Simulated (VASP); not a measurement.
# TiAl3 in VASP: a series of runs

TiAl3 is run at these levels: PBE; tasks: single point, relaxation of cell and atoms.

Program: VASP 6.6.1. These are calculated values, not measurements. Logs are shortened: lines on timing, memory, paths and dates and some standing lists are left out, and cuts for length are marked.

**1. The cell of the first run**

The typed cell holds 20 atoms: a = 7.536 Å, b = 7.514 Å, c = 7.516 Å, α = 114.77°, β = 107.79°, γ = 105.89°.

**2. Single point, PBE**

File INCAR:

```
SYSTEM = TiAl3
PREC = Accurate
ENCUT = 520
EDIFF = 1E-6
ISMEAR = 0
SIGMA = 0.1
LREAL = Auto
LASPH = .True.
NELM = 100
ALGO = Fast
ISIF = 2
LWAVE = .False.
LCHARG = .False.
GGA = PE
NBANDS = 68
ISYM = 0
```

File KPOINTS:

```
Automatic mesh
0
Gamma
  2 2 2
  0.5 0.5 0.5
```

File POSCAR:

```
TiAl3
1.0
   -6.0057008609     -2.0766459632     -4.0502514316
    1.9344909291     -6.0267470215      4.0498220728
   -1.9349355352      6.0274507219      4.0509617919
Al Ti
15 5
Direct
    0.2098762592      0.4071246358      0.8035809877
    0.7827748960      0.5944473901      0.1890644859
    0.3926753992      0.2926628006      0.1009876885
    0.1937431063      0.8951098709      0.2994586544
    1.0043523274      0.5065056298      0.4985452720
    0.6036864918      0.7067039822      0.8975925328
    0.8029129511      0.0997010022      0.7041590392
    0.4987245156      0.2493079127      0.7495439734
    0.3060979750      0.8522248125      0.9483143704
    0.9039480180      0.0626352643      0.3588129747
    0.0987098381      0.4510597720      0.1526597026
    0.4987885794      0.7500484334      0.2502455335
    0.3062614929      0.3586923577      0.4547422846
    0.0988661971      0.9469744319      0.6485876898
    0.9040519652      0.5459618281      0.8420124032
    1.0034861941      0.9955011125      0.0089960735
    0.4112205178      0.8133092719      0.5986223494
    0.5855965275      0.1866880073      0.3997744970
    0.7008726567      0.6460124365      0.5426979351
    0.7006105279      0.1587544902      0.0556067938
```

Potentials or basis: VASP PAW PBE potentials, release 64 (Al, Ti_sv).

Started as:

```sh
$ cat potpaw_PBE.64/Al/POTCAR potpaw_PBE.64/Ti_sv/POTCAR > POTCAR
$ mpirun -np 1 vasp_std > vasp.out
```

OUTCAR:

```text
SYSTEM = TiAl3
   PREC = Accurate
   ENCUT = 520
   EDIFF = 1E-6
   ISMEAR = 0
   LREAL = Auto
   LASPH = .True.
   NELM = 100
   ISIF = 2
   GGA = PE
   ISYM = 0

 ion  position               nearest neighbor table
   1  0.210  0.407  0.804-   8 2.80  12 2.80  15 2.82  10 2.82   3 2.83   9 2.83  13 2.84   6 2.85
                             5 2.85  14 2.91  11 2.91   7 2.93
   2  0.783  0.594  0.189-  12 2.77   8 2.77   6 2.77  19 2.80  20 2.80   3 2.85   5 2.86   4 2.90
                            11 2.91  14 2.91  10 2.93  15 2.93
   3  0.393  0.293  0.101-  13 2.81   9 2.81  18 2.82  16 2.82  20 2.83  19 2.83   1 2.83  11 2.84
                            14 2.84   2 2.85  12 2.90   8 2.90
   4  0.194  0.895  0.299-  16 2.73  17 2.75  18 2.79  11 2.83  14 2.83  12 2.86   8 2.86  10 2.86
                            15 2.86   2 2.90  13 2.93   9 2.93
   5  0.004  0.507  0.499-  11 2.80  14 2.80  19 2.81  20 2.82  15 2.83  10 2.83  13 2.84   9 2.84
                             1 2.85   2 2.86  17 2.92  18 3.03
   6  0.604  0.707  0.898-   2 2.77  16 2.80  13 2.81   9 2.81  17 2.82   1 2.85  20 2.87  19 2.87
                            15 2.90  10 2.90   8 2.91  12 2.91
   7  0.803  0.100  0.704-  17 2.76  18 2.81  11 2.83  14 2.83  15 2.85  10 2.85  16 2.86   8 2.86
                            12 2.86  19 2.87  20 2.87   1 2.93
   8  0.499  0.249  0.750-   2 2.77  17 2.78  18 2.78  20 2.79   1 2.80  13 2.81   4 2.86   7 2.86
                            14 2.87   3 2.90   6 2.91  15 2.91
   9  0.306  0.852  0.948-  14 2.80  18 2.80   3 2.81   6 2.81  12 2.81  20 2.83   1 2.83   5 2.84
[... 9 lines left out ...]
  14  0.099  0.947  0.649-   9 2.80   5 2.80  10 2.83   4 2.83   7 2.83   3 2.84  19 2.84  17 2.87
                             8 2.87   1 2.91   2 2.91  16 2.91
  15  0.904  0.546  0.842-  19 2.81   1 2.82  11 2.83   5 2.83  16 2.83   7 2.85  18 2.86   4 2.86
                             9 2.88   6 2.90   8 2.91   2 2.93
  16  0.003  0.996  0.009-   4 2.73   6 2.80   3 2.82  10 2.83  15 2.83  13 2.85   9 2.85   7 2.86
                            11 2.91  14 2.91  20 2.92  19 2.92
  17  0.411  0.813  0.599-   4 2.75   7 2.76   8 2.78  12 2.78   6 2.82  20 2.85  19 2.85  14 2.87
                            11 2.87  13 2.89   9 2.89   5 2.92
  18  0.586  0.187  0.400-  12 2.78   8 2.78   4 2.79  13 2.80   9 2.80   7 2.81   3 2.82  15 2.86
                            10 2.86  20 2.92  19 2.92   5 3.03
  19  0.701  0.646  0.543-  12 2.79   2 2.80  15 2.81   5 2.81   3 2.83  13 2.83  14 2.84  17 2.85
                             7 2.87   6 2.87  18 2.92  16 2.92
  20  0.701  0.159  0.056-   8 2.79   2 2.80  10 2.81   5 2.82   3 2.83   9 2.83  11 2.84  17 2.85
                             6 2.87   7 2.87  16 2.92  18 2.92

IMPORTANT INFORMATION: All symmetrisations will be switched off!
NOSYMM: (Re-)initialisation of all symmetry stuff for point group C_1.

----------------------------------------------------------------------------------------

                                     Primitive cell

  volume of cell :     325.7757

  direct lattice vectors                    reciprocal lattice vectors
    -6.005700861 -2.076645963 -4.050251432    -0.149870694 -0.048108853 -0.000004046
     1.934490929 -6.026747022  4.049822073    -0.049114404 -0.098736166  0.123450725
    -1.934935535  6.027450722  4.050961792    -0.100743828  0.050607971  0.123434918

  length of vectors
     7.535611319  7.514319240  7.515612362     0.157402944  0.165532887  0.167172559

  position of ions in fractional coordinates (direct lattice)
     0.209876259  0.407124636  0.803580988
     0.782774896  0.594447390  0.189064486
     0.392675399  0.292662801  0.100987688
     0.193743106  0.895109871  0.299458654
     0.004352327  0.506505630  0.498545272
     0.603686492  0.706703982  0.897592533
[... 12 lines left out ...]
     0.700872657  0.646012437  0.542697935
     0.700610528  0.158754490  0.055606794

  ion indices of the primitive-cell ions
   primitive index   ion index
                 1           1
                 2           2
                 3           3
                 4           4
                 5           5
                 6           6
[... 12 lines left out ...]
                19          19
                20          20

----------------------------------------------------------------------------------------

 KPOINTS: Automatic mesh

Automatic generation of k-mesh.
 Grid dimensions read from file:
 generate k-points for:    2    2    2

 Generating k-lattice:

  Cartesian coordinates                     Fractional coordinates (reciprocal lattice)
    -0.074935347 -0.024054426 -0.000002023     0.500000000  0.000000000 -0.000000000
    -0.024557202 -0.049368083  0.061725363     0.000000000  0.500000000 -0.000000000
    -0.050371914  0.025303985  0.061717459     0.000000000 -0.000000000  0.500000000

  Length of vectors
     0.078701472  0.082766444  0.083586280

  Shift w.r.t. Gamma in fractional coordinates (k-lattice)
     0.500000000  0.500000000  0.500000000

 Subroutine IBZKPT returns following result:
 ===========================================

 Found      4 irreducible k-points:

 Following reciprocal coordinates:
            Coordinates               Weight
  0.250000  0.250000  0.250000      2.000000
 -0.250000  0.250000  0.250000      2.000000
  0.250000 -0.250000  0.250000      2.000000
 -0.250000 -0.250000  0.250000      2.000000
   k-points           NKPTS =      4   k-points in BZ     NKDIM =      4   number of bands    NBANDS=     68
   number of dos      NEDOS =    301   number of ions     NIONS =     20
   total plane-waves  NPLWV = 175616
   dimension x,y,z NGX =    56 NGY =   56 NGZ =   56
   dimension x,y,z NGXF=   112 NGYF=  112 NGZF=  112
   ions per type =              15   5
   NGX,Y,Z   is equivalent  to a cutoff of  12.35, 12.39, 12.39 a.u.
   NGXF,Y,Z  is equivalent  to a cutoff of  24.71, 24.78, 24.77 a.u.
 SYSTEM =  TiAl3
   PREC   = accura    normal or accurate (medium, high low for compatibility)
   ISTART =      0    job   : 0-new  1-cont  2-samecut
   ICHARG =      2    charge: 1-file 2-atom 10-const
   ISPIN  =      1    spin polarized calculation?
   LNONCOLLINEAR =      F non collinear calculations
   LSORBIT =      F    spin-orbit coupling
   LASPH  =      T    aspherical Exc in radial PAW
   ENCUT  =  520.0 eV  38.22 Ry    6.18 a.u.  14.01 13.97 13.97*2*pi/ulx,y,z
   NELM   =    100;   NELMIN=  2; NELMDL= -5     # of ELM steps
   EDIFF  = 0.1E-05   stopping-criterion for ELM
   LREAL  =      T    real-space projection
   EDIFFG = 0.1E-04   stopping-criterion for IOM
   NSW    =      0    number of steps for IOM
   IBRION =     -1    ionic relax: 0-MD 1-quasi-New 2-CG
   NFREE  =      0    steps in history (QN), initial steepest desc. (CG)
   ISIF   =      2    stress and relaxation
   ISYM   =      0    0-nonsym 1-usesym 2-fastsym
   POTIM  = 0.5000    time-step for ionic-motion
   TEBEG  =    0.0;   TEEND  =   0.0 temperature during run
   PSTRESS=    0.0 pullay stress
   NELECT =     105.0000    total number of electrons
   NUPDOWN=      -1.0000    fix difference up-down
   EMIN   =  10.00;   EMAX   =-10.00  energy-range for DOS
   EFERMI =   0.00;   METHOD = LEGACY
   ISMEAR =     0;   SIGMA  =   0.10  broadening in eV -4-tet -1-fermi 0-gaus
   EFERMI_NEDOS =   21; number of points for ismear=-14 and -15
   IALGO  =     68    algorithm
   IMIX   =      4    mixing-type and parameters
     AMIX     =   0.40;   BMIX     =  1.00
     AMIX_MAG =   1.60;   BMIX_MAG =  1.00
  volume/ion in A,a.u.               =      16.29       109.92
  Fermi-wavevector in a.u.,A,eV,Ry     =   1.122445  2.121113 17.141744  1.259883
  Thomas-Fermi vector in A             =   2.259105
   LORBIT       =      0    0 simple, 1 ext, 2 COOP (PROOUT), +10 PAW based schemes
   GGA     = PE    functional components
   LHFCALC =     F    Hartree Fock is set to
   AEXX    =    0.0000 exact exchange contribution
   IVDW    =     0    specifies the selected vdW correction
   LEPSILON=     F    determine dielectric tensor
   LRPA    =     F    only Hartree local field effects (RPA)
 non-spin polarized calculation
 RMM-DIIS sequential band-by-band and
 Gauss-broadening in eV      SIGMA  =   0.10
  energy-cutoff  :      520.00
  volume of cell :      325.78
 maximum number of plane-waves:      8785
   NGX = 29   NGY = 27   NGZ = 27

 number of electron     104.9999999 magnetization

 Free energy of the ion-electron system (eV)
  ---------------------------------------------------
  ext. energy  EPLUGINS =         0.00000000
  ---------------------------------------------------
  free energy    TOTEN  =      -100.33152123 eV

  energy without entropy =     -100.26616796  energy(sigma->0) =     -100.29884459

 E-fermi :   8.1602     XC(G=0): -10.6307

 val. band max:        8.1411507254   @ k =  -0.2500  -0.2500   0.2500
 cond. band min:       8.1636166727   @ k =   0.2500   0.2500   0.2500
 fundamental gap:      0.0224659473
 Fermi energy:         8.1601858639

 k-point     1 :       0.2500    0.2500    0.2500
  band No.  band energies     occupation
      1     -48.5976      2.00000
      2     -48.5956      2.00000
      3     -48.5179      2.00000
      4     -48.5083      2.00000
      5     -48.4280      2.00000
      6     -24.9533      2.00000
[... 56 lines left out ...]
     63       9.6159      0.00000
     64       9.6462      0.00000

 k-point     2 :      -0.2500    0.2500    0.2500
  band No.  band energies     occupation
      1     -48.5976      2.00000
      2     -48.5956      2.00000
      3     -48.5179      2.00000
      4     -48.5083      2.00000
      5     -48.4280      2.00000
      6     -24.9533      2.00000
[... 56 lines left out ...]
     63       9.6420      0.00000
     64       9.7189      0.00000

 k-point     3 :       0.2500   -0.2500    0.2500
  band No.  band energies     occupation
      1     -48.6000      2.00000
      2     -48.5930      2.00000
      3     -48.5185      2.00000
      4     -48.5080      2.00000
      5     -48.4280      2.00000
      6     -24.9528      2.00000
[... 56 lines left out ...]
     63       9.5857      0.00000
     64       9.8258      0.00000

 k-point     4 :      -0.2500   -0.2500    0.2500
  band No.  band energies     occupation
      1     -48.6000      2.00000
      2     -48.5930      2.00000
      3     -48.5185      2.00000
      4     -48.5080      2.00000
      5     -48.4280      2.00000
      6     -24.9528      2.00000
[... 56 lines left out ...]
     63       9.4836      0.00000
     64       9.7263      0.00000
 [bands above 64 left out]

------------------------ aborting loop because EDIFF is reached ----------------------------------------

  FORCE on cell =-STRESS in cart. coord.  units (eV):
  Direction    XX          YY          ZZ          XY          YZ          ZX
  --------------------------------------------------------------------------------------
  -------------------------------------------------------------------------------------
  Total       -0.0344620      0.0905105     -0.2558445      0.1515776     -0.0109037      0.0062604
  in kB       -0.1694855      0.4451339     -1.2582531      0.7454647     -0.0536250      0.0307891
  external PRESSURE =      -0.3275349 kB  Pullay stress =       0.0000000 kB

 VOLUME and BASIS-vectors are now :
 -----------------------------------------------------------------------------
  energy-cutoff  :      520.00
  volume of cell :      325.78
      direct lattice vectors                 reciprocal lattice vectors
    -6.005700861 -2.076645963 -4.050251432    -0.149870694 -0.048108853 -0.000004046
     1.934490929 -6.026747022  4.049822073    -0.049114404 -0.098736166  0.123450725
    -1.934935535  6.027450722  4.050961792    -0.100743828  0.050607971  0.123434918

 POSITION                                       TOTAL-FORCE (eV/Angst)
 -----------------------------------------------------------------------------------
     -2.02775      1.95407      4.05401         0.005244      0.000085     -0.001577
     -3.91699     -4.06855      0.00286        -0.008561      0.005467      0.000293
     -1.98754     -1.97055      0.00390         0.006376      0.002573      0.001959
     -0.01141     -3.99196      4.05342        -0.002790      0.017728     -0.001158
     -0.01096     -0.05666      4.05322        -0.005409      0.007969     -0.002063
     -3.99523     -0.10257      4.05306         0.003820      0.001600      0.001394
[... 12 lines left out ...]
     -4.00961     -2.07773      1.97597         0.004034      0.006517      0.007559
     -4.00814     -2.07653     -1.96946         0.005776     -0.002314     -0.019198
 -----------------------------------------------------------------------------------
    total drift:                                0.022661      0.010709     -0.000279

  FREE ENERGIE OF THE ION-ELECTRON SYSTEM (eV)
  ---------------------------------------------------
  free  energy   TOTEN  =      -100.3315212270 eV

  energy  without entropy=     -100.2661679626  energy(sigma->0) =     -100.29884459
```

Wall time 5.9 min (1 thread of Intel Xeon 6975P-C (Granite Rapids), shared host); peak memory 0.42 GiB.

What came out:

* Free energy: -100.3315 eV
* Pressure: 0.0 GPa
* Largest force: 0.021 eV/Å
* Band gap on the k mesh: zero (an odd number of electrons rules out a gap without spin polarisation)

Forces in eV/Å, atoms in the order of the input:
```
Al   0.005  0.000 -0.002
Al  -0.009  0.005  0.000
Al   0.006  0.003  0.002
Al  -0.003  0.018 -0.001
Al  -0.005  0.008 -0.002
Al   0.004  0.002  0.001
Al  -0.005 -0.007  0.000
Al   0.005 -0.005  0.002
Al  -0.004 -0.001 -0.006
Al  -0.003  0.003 -0.001
Al  -0.005 -0.002  0.003
Al   0.006 -0.005  0.000
Al  -0.002 -0.001  0.006
Al  -0.005 -0.002 -0.003
Al  -0.003  0.004  0.004
Ti  -0.011 -0.018  0.005
Ti   0.010 -0.008  0.004
Ti   0.009  0.002 -0.002
Ti   0.004  0.007  0.008
Ti   0.006 -0.002 -0.019
```

Caveat: the k points lie up to 0.52 Å⁻¹ apart, too coarse for converged energies and pressures of a metal.

(Continued in part 2 of 2.)

The gap in the log of VASP goes by the Fermi energy; the results here count the filled bands.